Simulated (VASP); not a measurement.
## LiCoAs: single point with LDA

LiCoAs:

```xyz
6
Lattice="3.6579 0.0000 0.0000 0.0000 3.6579 0.0000 0.0000 0.0000 6.0389" Properties=species:S:1:pos:R:3 pbc="T T T"
Li    0.0000    1.8289    4.0511
Li    1.8289    0.0000    1.9878
Co    1.8289    1.8289    0.0000
Co    0.0000    0.0000    0.0000
As    1.8289    0.0000    4.6629
As    0.0000    1.8289    1.3760
```

```
Program             : VASP 6.6.1
Task                : single point
Functional          : LDA
Potentials or basis : VASP PAW LDA potentials, release 64 (Li_sv, Co, As)
Cutoff              : 520 eV
k mesh              : 8 × 8 × 5
Occupations         : fermi-dirac, width 0.05 eV
Spin                : no spin polarisation
```

```yaml
Largest_force: 0.196 eV/Å
Band_gap_on_the_k_mesh: zero (bands 17 and 18 overlap by 1.95 eV)
```

Forces in eV/Å, atoms in the order of the input:
```
Li   0.000  0.000 -0.026
Li   0.000  0.000  0.026
Co   0.000  0.000  0.000
Co   0.000  0.000  0.000
As   0.000  0.000 -0.196
As   0.000  0.000  0.196
```

Levels at points of the mesh, in eV from the Fermi level:
| k point | band 14 | band 15 | band 16 | band 17 | band 18 | band 19 | band 20 | band 21 |
| --- | --- | --- | --- | --- | --- | --- | --- | --- |
| (0.00, 0.00, 0.00) | -0.78 | -0.78 | -0.69 | -0.09 | 1.34 | 2.64 | 2.64 | 3.57 |
| (0.50, 0.00, 0.00) | -1.76 | -1.57 | -1.57 | -0.09 | -0.09 | 1.66 | 1.66 | 4.73 |
| (0.50, 0.50, 0.00) | -2.75 | -1.37 | -1.37 | -1.11 | -1.11 | 0.03 | 0.03 | 3.24 |

Run time: 110 s on 1 thread of Intel Xeon 8259CL, on a shared host, peak memory 0.22 GiB.

Caveat: the run has no spin polarisation. Spin polarisation is off, so any magnetic state and its effect on volume and gap are missing.
